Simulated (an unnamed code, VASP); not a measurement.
## Fe3Ge in VASP and in the unnamed code

Contents of INCAR:

```
SYSTEM = Fe3Ge
PREC = Accurate ; ENCUT = 600
EDIFF = 1E-6 ; ISMEAR = 0
SIGMA = 0.1 ; LREAL = .False.
LASPH = .True. ; NELM = 200
ALGO = Normal ; ISIF = 2
LWAVE = .False. ; LCHARG = .False.
ISPIN = 2 ; MAGMOM = 4 4 4 0
LORBIT = 11 ; LMAXMIX = 4
GGA = PS ; NBANDS = 31
GGA_COMPAT = .False.
```

File KPOINTS:

```
Automatic mesh
0
Gamma
  12 12 12
  0 0 0
```

File POSCAR:

```
Fe3Ge
1.0
    3.6605005200      0.0000000000      0.0000000000
    0.0000000000      3.6605005200      0.0000000000
    0.0000000000      0.0000000000      3.6605005200
Fe Ge
3 1
Direct
    0.0000000000      0.5000000000      0.5000000000
    0.5000000000      0.5000000000      0.0000000000
    0.5000000000      0.0000000000      0.5000000000
    0.0000000000      0.0000000000      0.0000000000
```

Input for the unnamed code:

```yaml
crystal:
  lattice:
    - [3.66050052, 0.0, 0.0]
    - [0.0, 3.66050052, 0.0]
    - [0.0, 0.0, 3.66050052]
  atoms:
    - { symbol: Fe, position: [0.0, 0.5, 0.5], spin: 4.0 }
    - { symbol: Fe, position: [0.5, 0.5, 0.0], spin: 4.0 }
    - { symbol: Fe, position: [0.5, 0.0, 0.5], spin: 4.0 }
    - { symbol: Ge, position: [0.0, 0.0, 0.0] }
basis:
  ecutwfc: 420
kpoints:
  mp_grid: { grid: [12, 12, 12] }
hamiltonian:
  xc: pbesol
scf:
  occupations: { method: gaussian, width: 0.1 }
  lower_state_search: "off"
output:
  forces: true
  stress: true
  eigenvalues: true
  populations: true
magnetization:
  spin_polarized: true
```

Alike in both runs: task single point; functional PBEsol; k mesh 12 × 12 × 12; occupations gaussian, width 0.1 eV; collinear spin.

|  | VASP | unnamed code |
| --- | --- | --- |
| version | VASP 6.6.1 | unnamed code |
| potentials or method | VASP PAW PBE potentials, release 64 (Fe, Ge_d) | scalar-relativistic, plane waves, PAW |
| plane-wave cutoff (eV) | 600 | 420 |
| valence electrons in the cell | 38 | 62 |

VASP gave:

| Item | Value |
| --- | --- |
| gap on the k mesh at the Fermi level (eV) | none |
| pressure (GPa) | -11.2 |
| net moment per atom (μB) | 1.61 |
| size of the moment on the site where the two differ most (μB) | 0.14 |

Problem. Which values does the unnamed code return?

Solution. gap on the k mesh at the Fermi level (eV): none; pressure (GPa): -11.4; net moment per atom (μB): 1.61; size of the moment on the site where the two differ most (μB): 0.12.

VASP's potentials were made for PBE, not for PBEsol. Site moments also hang on the region over which each program counts them. A gap of «none» marks a metal or a gap that the smearing closes. VASP's potentials hold 38 valence electrons a cell and the unnamed code's 62, so a difference there can come from the potentials and not from the codes.

Time and hardware:

|  | VASP | unnamed code |
| --- | --- | --- |
| wall time | not given | 29 s |
| run on | 1 core | 1 thread |
| processor | virtual AMD Turin | Arm Neoverse V2 |
| launch command | `mpirun -np 1 vasp_std > vasp.out` | `dft run input.yaml --threads 1 --pin off --max-ram 2560MiB --backend cpu --events-out ev --progress --plain --runs-dir out` |

Each time is that of a single run on a host shared with other jobs, which can slow it. A run may also have computed things that aren't shown. The unnamed code was a development build.
